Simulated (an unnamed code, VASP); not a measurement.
**Li in VASP and in the unnamed code**

INCAR

```
SYSTEM = Li
PREC = Accurate ; ENCUT = 600
EDIFF = 1E-7 ; ISMEAR = -1
SIGMA = 0.1 ; LREAL = .FALSE.
LASPH = .TRUE. ; NELM = 60
ALGO = Normal ; ISIF = 3
LWAVE = .FALSE. ; LCHARG = .FALSE.
GGA = RP ; IBRION = 2
NSW = 80 ; EDIFFG = -0.01
```

The input KPOINTS:

```
regular mesh
0
G
  12 12 12
  0 0 0
```

File POSCAR:

```
Li
1.0
    1.5504989657      0.8951809952      7.5883000000
   -1.5504989657      0.8951809952      7.5883000000
    0.0000000000     -1.7903619905      7.5883000000
Li
3
Direct
    1.0000000000      0.0000000000      0.0000000000
    0.2220000000      0.2220000000      0.2220000000
    0.7780000000      0.7780000000      0.7780000000
```

Input for the unnamed code:

```yaml
crystal:
  lattice:
    - [1.5504989657, 0.8951809952, 7.5883]
    - [-1.5504989657, 0.8951809952, 7.5883]
    - [0.0, -1.7903619905, 7.5883]
  atoms:
    - { symbol: Li, position: [1.0, 0.0, 0.0] }
    - { symbol: Li, position: [0.222, 0.222, 0.222] }
    - { symbol: Li, position: [0.778, 0.778, 0.778] }
hamiltonian:
  xc: rpbe
  pseudopotentials:
    kind: paw
    paw:
      Li: "pseudopotentials/Li.paw"
basis:
  ecutwfc: 420
  fft_grid_basis: typed
kpoints:
  mp_grid: { grid: [12, 12, 12], shift: [0, 0, 0] }
magnetization:
  spin_polarized: false
scf:
  occupations: { method: fermi_dirac, width: 0.1 }
relax:
  max_steps: 60
  f_tol: 0.01
  cell: {}
```

Alike in both runs: task relaxation of cell and atoms; functional RPBE; k mesh 12 × 12 × 12; occupations fermi-dirac, width 0.1 eV; no spin polarisation.

|  | VASP | unnamed code |
| --- | --- | --- |
| version | VASP 6.6.1 | unnamed code |
| potentials or method | VASP PAW PBE potentials, release 64 (Li_sv) | plane waves (420 eV) with PAW, scalar-relativistic |
| plane-wave cutoff (eV) | 600 | 420 |
| valence electrons in the cell | 9 | 9 |

```csv
,VASP,unnamed code,unnamed code less VASP
relaxed volume (Å³/atom),20.80,21.06,+0.253
relaxed length of the cell vector where the two differ most in proportion (Å),7.750,7.778,+0.0278
```

VASP's potentials were made for PBE, not for RPBE.

Noted on VASP's run: the cutoff is under 1.25 times that of the potentials, so the pressure is a little rough.
